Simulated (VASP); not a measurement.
CsBr, 2 atoms in the cell. The structure is cubic, space group Fm-3m (No. 225). The conventional cell has a = 7.387 Å, b = 7.387 Å, c = 7.387 Å, α = 90.00°, β = 90.00°, γ = 90.00°. Within 4.9 Å of Cs (site symmetry m-3m) lie 6 Br at 3.69 Å. Within 4.9 Å of Br (site symmetry m-3m) lie 6 Cs at 3.69 Å.  This cell differs from its parent crystal: strain +1.0%.

```yaml
Program: VASP 6.6.1
Task: single point
Functional: PBE
Potentials_or_basis: VASP PAW PBE potentials, release 64 (Cs_sv, Br)
Cutoff: 500 eV
k_mesh: 4 × 4 × 4
Occupations: gaussian, width 0.01 eV
Spin: no spin polarisation
Dipole_correction: no
Further_INCAR_settings: ALGO = Normal; EDIFF = 1e-06; NBANDS = 15
```

Potentials or basis: VASP PAW PBE potentials, release 64 (Cs_sv, Br).

Launch:

```sh
$ cat potpaw_PBE.64/Cs_sv/POTCAR potpaw_PBE.64/Br/POTCAR > POTCAR
$ mpirun -np 1 vasp_std > vasp.out
```

Hardware: 1 thread of Intel Xeon 8259CL, on a shared host.

Problem. How long does it take, and how much memory?

Solution. Run time: 31 s on 1 thread of Intel Xeon 8259CL, on a shared host, peak memory 0.23 GiB. Counts: scf iterations 13, k points 8.
